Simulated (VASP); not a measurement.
# Ir in VASP: a series of runs, part 3 of 3

VASP 6.6.1. The steps go on from the part before.

### 4 Electric field gradients, PBEsol (equal xx and yy strain of -2 %)

Contents of INCAR:

```
PREC = Accurate
ENCUT = 400
EDIFF = 1E-8
ISMEAR = -1
SIGMA = 0.05
LREAL = False
LASPH = True
NELM = 120
ALGO = Normal
ISIF = 2
LWAVE = False
LCHARG = False
GGA = PS
LEFG = True
NBANDS = 10
GGA_COMPAT = False
```

Contents of KPOINTS:

```
regular mesh
0
Gamma
  15 15 15
```

Contents of POSCAR:

```
Ir
1.0
    0.0000000000      1.8813060000      1.9197000000
    1.8813060000      0.0000000000      1.9197000000
    1.8813060000      1.8813060000      0.0000000000
Ir
1
Direct
    0.0000000000      0.0000000000      0.0000000000
```

Potentials or basis: VASP PAW PBE potentials, release 64 (Ir).

Run with:

```bash
cat potpaw_PBE.64/Ir/POTCAR > POTCAR
mpirun -np 1 vasp_std > vasp.out
```

OUTCAR:

```text
PREC = Accurate
   ENCUT = 400
   EDIFF = 1E-8
   ISMEAR = -1
   LREAL = False
   LASPH = True
   NELM = 120
   ISIF = 2
   GGA = PS

 ion  position               nearest neighbor table
   1  0.000  0.000  0.000-

  LATTYP: Found a body centered tetragonal cell.
 ALAT       =     2.6605684602
 C/A-ratio  =     1.4430750636

  Lattice vectors:

 A1 = (  -1.8813060000,   0.0000000000,   1.9197000000)
 A2 = (   1.8813060000,   0.0000000000,   1.9197000000)
 A3 = (   0.0000000000,   1.8813060000,  -1.9197000000)

Analysis of symmetry for initial positions (statically):
=====================================================================
 Subroutine PRICEL returns:
 Original cell was already a primitive cell.

 Routine SETGRP: Setting up the symmetry group for a
 body centered tetragonal supercell.

 Subroutine GETGRP returns: Found 16 space group operations
 (whereof 16 operations were pure point group operations)
 out of a pool of 16 trial point group operations.

The static configuration has the point symmetry D_4h.

Analysis of symmetry for dynamics (positions and initial velocities):
=====================================================================
 Subroutine PRICEL returns:
 Original cell was already a primitive cell.

 Routine SETGRP: Setting up the symmetry group for a
 body centered tetragonal supercell.

 Subroutine GETGRP returns: Found 16 space group operations
 (whereof 16 operations were pure point group operations)
 out of a pool of 16 trial point group operations.

The dynamic configuration has the point symmetry D_4h.

 Subroutine INISYM returns: Found 16 space group operations
 (whereof 16 operations are pure point group operations),
 and found     1 'primitive' translations

----------------------------------------------------------------------------------------

                                     Primitive cell

  volume of cell :      13.5888

  direct lattice vectors                    reciprocal lattice vectors
     0.000000000  1.881306000  1.919700000    -0.265772820  0.265772820  0.260457363
     1.881306000  0.000000000  1.919700000     0.265772820 -0.265772820  0.260457363
     1.881306000  1.881306000  0.000000000     0.265772820  0.265772820 -0.260457363

  length of vectors
     2.687854229  2.687854229  2.660568460     0.457283743  0.457283743  0.457283743

  position of ions in fractional coordinates (direct lattice)
     0.000000000  0.000000000  0.000000000

  ion indices of the primitive-cell ions
   primitive index   ion index
                 1           1

----------------------------------------------------------------------------------------

 KPOINTS: regular mesh

Automatic generation of k-mesh.
 Grid dimensions read from file:
 generate k-points for:   15   15   15

 Generating k-lattice:

  Cartesian coordinates                     Fractional coordinates (reciprocal lattice)
[... 70 lines left out ...]
   PSTRESS=    0.0 pullay stress
   NELECT =       9.0000    total number of electrons
   NUPDOWN=      -1.0000    fix difference up-down
   EMIN   =  10.00;   EMAX   =-10.00  energy-range for DOS
   EFERMI =   0.00;   METHOD = LEGACY
   ISMEAR =    -1;   SIGMA  =   0.05  broadening in eV -4-tet -1-fermi 0-gaus
   EFERMI_NEDOS =   21; number of points for ismear=-14 and -15
   IALGO  =     38    algorithm
   IMIX   =      4    mixing-type and parameters
     AMIX     =   0.40;   BMIX     =  1.00
     AMIX_MAG =   1.60;   BMIX_MAG =  1.00
  volume/ion in A,a.u.               =      13.59        91.70
  Fermi-wavevector in a.u.,A,eV,Ry     =   1.427014  2.696666 27.706484  2.036369
  Thomas-Fermi vector in A             =   2.547229
   LORBIT       =      0    0 simple, 1 ext, 2 COOP (PROOUT), +10 PAW based schemes
   GGA     = PS    functional components
   LHFCALC =     F    Hartree Fock is set to
   AEXX    =    0.0000 exact exchange contribution
   IVDW    =     0    specifies the selected vdW correction
   LEPSILON=     F    determine dielectric tensor
   LRPA    =     F    only Hartree local field effects (RPA)
 non-spin polarized calculation
  energy-cutoff  :      400.00
  volume of cell :       13.59
 maximum number of plane-waves:       263
 NGX is ok and might be reduce to    18

 number of electron       9.0000001 magnetization

 Free energy of the ion-electron system (eV)
  ---------------------------------------------------
  ext. energy  EPLUGINS =         0.00000000
  ---------------------------------------------------
  free energy    TOTEN  =        -9.80166696 eV

  energy without entropy =       -9.79412090  energy(sigma->0) =       -9.79789393

 E-fermi :  11.0200     XC(G=0): -14.3394

 val. band max:       11.0179379709   @ k =  -0.3333   0.3333   0.0000
 cond. band min:      11.0238655111   @ k =  -0.4667   0.2000   0.1333
 fundamental gap:      0.0059275402
 Fermi energy:        11.0199592059

 k-point     1 :       0.0000    0.0000    0.0000
  band No.  band energies     occupation
      1      -0.6710      2.00000
      2       6.6242      2.00000
      3       6.9060      2.00000
      4       6.9060      2.00000
      5       9.5090      2.00000
      6       9.8914      2.00000
      7      25.1998      0.00000
      8      30.5604      0.00000
      9      31.2411      0.00000
     10      31.2411      0.00000
[... 287 lines left out ...]
 k-point    24 :       0.2000    0.1333    0.0000
  band No.  band energies     occupation
      1       1.0089      2.00000
      2       5.5833      2.00000
      3       7.6409      2.00000
      4       7.8469      2.00000
      5       8.4989      2.00000
      6      10.3414      2.00000
      7      28.0274      0.00000
      8      28.2679      0.00000
      9      31.5744      0.00000
     10      32.0058      0.00000

 [... further k-points ...]

------------------------ aborting loop because EDIFF is reached ----------------------------------------

  FORCE on cell =-STRESS in cart. coord.  units (eV):
  Direction    XX          YY          ZZ          XY          YZ          ZX
  --------------------------------------------------------------------------------------
  -------------------------------------------------------------------------------------
  Total        1.5553904      1.5553904      0.7985746      0.0000000     -0.0000000      0.0000000
  in kB      183.3866674    183.3866674     94.1550925      0.0000000     -0.0000000      0.0000000
  external PRESSURE =     153.6428091 kB  Pullay stress =       0.0000000 kB

 VOLUME and BASIS-vectors are now :
 -----------------------------------------------------------------------------
  energy-cutoff  :      400.00
  volume of cell :       13.59
      direct lattice vectors                 reciprocal lattice vectors
     0.000000000  1.881306000  1.919700000    -0.265772820  0.265772820  0.260457363
     1.881306000  0.000000000  1.919700000     0.265772820 -0.265772820  0.260457363
     1.881306000  1.881306000  0.000000000     0.265772820  0.265772820 -0.260457363

 POSITION                                       TOTAL-FORCE (eV/Angst)
 -----------------------------------------------------------------------------------
      0.00000      0.00000      0.00000         0.000000      0.000000      0.000000
 -----------------------------------------------------------------------------------
    total drift:                               -0.000000     -0.000000      0.000000

  FREE ENERGIE OF THE ION-ELECTRON SYSTEM (eV)
  ---------------------------------------------------
  free  energy   TOTEN  =        -9.8016669588 eV

  energy  without entropy=       -9.7941209032  energy(sigma->0) =       -9.79789393

 Electric field gradients (V/A^2)
---------------------------------------------------------------------
 ion       V_xx      V_yy      V_zz      V_xy      V_xz      V_yz
---------------------------------------------------------------------
   1      -7.394    -7.394    14.787    -0.000     0.000     0.000
---------------------------------------------------------------------

 Electric field gradients after diagonalization (V/A^2)
 (convention: |V_zz| > |V_xx| > |V_yy|)
----------------------------------------------------------------------
 ion       V_xx      V_yy      V_zz     asymmetry (V_yy - V_xx)/ V_zz
----------------------------------------------------------------------
   1      -7.394    -7.394    14.787       0.000
----------------------------------------------------------------------

           NMR quadrupolar parameters

 Cq : quadrupolar parameter    Cq=e*Q*V_zz/h
 eta: asymmetry parameters     (V_yy - V_xx)/ V_zz
 Q  : nuclear electric quadrupole moment in mb (millibarn)
----------------------------------------------------------------------
 ion       Cq(MHz)       eta       Q (mb)
----------------------------------------------------------------------
   1       0.036       0.000       1.000
----------------------------------------------------------------------
```

OSZICAR:

```text
N       E                     dE             d eps       ncg     rms          rms(c)
DAV:   1     0.375338765454E+02    0.37534E+02   -0.37179E+03  6056   0.655E+02
DAV:   2    -0.972336131720E+01   -0.47257E+02   -0.44502E+02  5990   0.177E+02
DAV:   3    -0.104072017832E+02   -0.68384E+00   -0.68269E+00  6690   0.254E+01
DAV:   4    -0.104133040521E+02   -0.61023E-02   -0.61015E-02  6548   0.229E+00
DAV:   5    -0.104134231582E+02   -0.11911E-03   -0.11910E-03  6718   0.299E-01    0.176E+01
DAV:   6    -0.991126574121E+01    0.50216E+00   -0.81796E-01  6472   0.109E+01    0.718E+00
DAV:   7    -0.980905338556E+01    0.10221E+00   -0.28368E-01  6902   0.590E+00    0.146E+00
DAV:   8    -0.980667758555E+01    0.23758E-02   -0.20219E-03  6178   0.457E-01    0.118E+00
DAV:   9    -0.980168373208E+01    0.49939E-02   -0.25891E-03  6310   0.723E-01    0.478E-02
DAV:  10    -0.980166521982E+01    0.18512E-04   -0.19743E-05  8452   0.493E-02    0.193E-02
DAV:  11    -0.980166691558E+01   -0.16958E-05   -0.13270E-06  6444   0.718E-03    0.206E-03
DAV:  12    -0.980166689767E+01    0.17911E-07   -0.24712E-08  7194   0.141E-03    0.208E-03
DAV:  13    -0.980166695627E+01   -0.58600E-07   -0.15476E-09  3380   0.295E-04    0.101E-04
DAV:  14    -0.980166695883E+01   -0.25558E-08   -0.15156E-10  3052   0.153E-04
   1 F= -.98016670E+01 E0= -.97978939E+01  d E =-.754606E-02
```

stdout:

```text
POSCAR found type information on POSCAR Ir
 POSCAR found :  1 types and       1 ions
 scaLAPACK will be used
 -----------------------------------------------------------------------------
|                                                                             |
|                                                                             |
|     You enforced a specific xc type in the INCAR file but a different       |
|     I HOPE YOU KNOW WHAT YOU ARE DOING!                                     |
|                                                                             |
 -----------------------------------------------------------------------------

 LDA part: xc-table for (Slater+PW92), standard interpolation
 POSCAR, INCAR and KPOINTS ok, starting setup
 FFT: planning ... GRIDC
 FFT: planning ... GRID_SOFT
 FFT: planning ... GRID
 WAVECAR not read
 entering main loop
ion   1
```

Run time: 18 s. Hardware: 1 thread of Intel Xeon 8481C, shared host; peak memory 0.14 GiB.

Results:

```yaml
Free_energy: -9.8017 eV
Pressure: 15.4 GPa
Band_gap_on_the_k_mesh: zero (an odd number of electrons rules out a gap without spin polarisation)
Largest_electric_field_gradient_by_atom: Ir +14.8 V/Å²
```

Levels at points of the mesh, in eV from the Fermi level:
| k point | band 1 | band 2 | band 3 | band 4 | band 5 | band 6 | band 7 | band 8 | band 9 |
| --- | --- | --- | --- | --- | --- | --- | --- | --- | --- |
| (0.00, 0.00, 0.00) | -11.69 | -4.40 | -4.11 | -4.11 | -1.51 | -1.13 | 14.18 | 19.54 | 20.22 |

Electric field gradients, principal values (V/Å²):
| atom | least | middle | greatest (by size) |
| --- | --- | --- | --- |
| 1 Ir | -7.394 | -7.394 | 14.787 |

Caveat: the cell differs from its parent crystal (equal xx and yy strain of -2 %); the stress differs along the axes, from 9 to 18 GPa; without QUAD_EFG the Cq values of the log hold for a quadrupole moment of 1 mb, not for the nuclei; the PAW data sets were made with another functional, which shifts forces and pressure a little; spin-orbit coupling is left out, which moves the levels of the heavy elements.

### 5 Summary

```tsv
cell	gap on the mesh (eV)	pressure (GPa)
a = 2.675 Å, angles 62.0°, 1 atom	none	-0.5
a = 2.701, b = 2.701, c = 2.715 Å, angles 59.8, 59.8, 60.3°, 1 atom	none	2.2
a = 2.688, b = 2.688, c = 2.661 Å, angles 60.3, 60.3, 59.3°, 1 atom	none	15.4
```

Alike in all rows: task electric field gradients; level PBEsol; potentials or basis VASP PAW PBE potentials, release 64 (Ir); no spin polarisation; k mesh 15 × 15 × 15; cutoff (eV) 400; smearing fermi-dirac 0.05 eV.

Caveats: the PAW data sets were made with another functional, which shifts forces and pressure a little; spin-orbit coupling is left out, which moves the levels of the heavy elements; the stress differs along the axes, from 9 to 18 GPa (at least some runs).

Total energies depend on the potentials used, so only differences within one code and one set of settings carry meaning.
